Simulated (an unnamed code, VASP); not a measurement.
# Two plane-wave programs on In

```xyz
3
Lattice="5.5751 0.0000 0.0000 -2.7875 4.8281 0.0000 0.0000 0.0000 3.4177" Properties=species:S:1:pos:R:3 pbc="T T T"
In    0.0000    0.0000    0.0000
In    0.0000    3.2188    1.7089
In    2.7875    1.6094    1.7089
```

Alike in both runs: task single point; functional r2SCAN; k mesh 6 × 6 × 6; occupations gaussian, width 0.1 eV; no spin polarisation.

|  | VASP | unnamed code |
| --- | --- | --- |
| version | VASP 6.6.1 | unnamed code |
| potentials or method | VASP PAW PBE potentials, release 64 (In_d) | scalar-relativistic, plane waves, PAW |
| plane-wave cutoff (eV) | 520 | 500 |
| valence electrons in the cell | 39 | 39 |

The unnamed code gave:

| Property | Result |
| --- | --- |
| gap on the k mesh at the Fermi level (eV) | none |
| pressure (GPa) | -3.8 |
| traceless stress, the component that is largest in VASP (GPa) | -0.68 |

Which values does VASP return?

gap on the k mesh at the Fermi level (eV): none; pressure (GPa): -3.9; traceless stress, the component that is largest in VASP (GPa): -0.69.

VASP's potentials were made for PBE, not for r2SCAN. A gap of «none» marks a metal or a gap that the smearing closes. With one functional, cell and mesh, what is left measures potentials, basis and numerics.
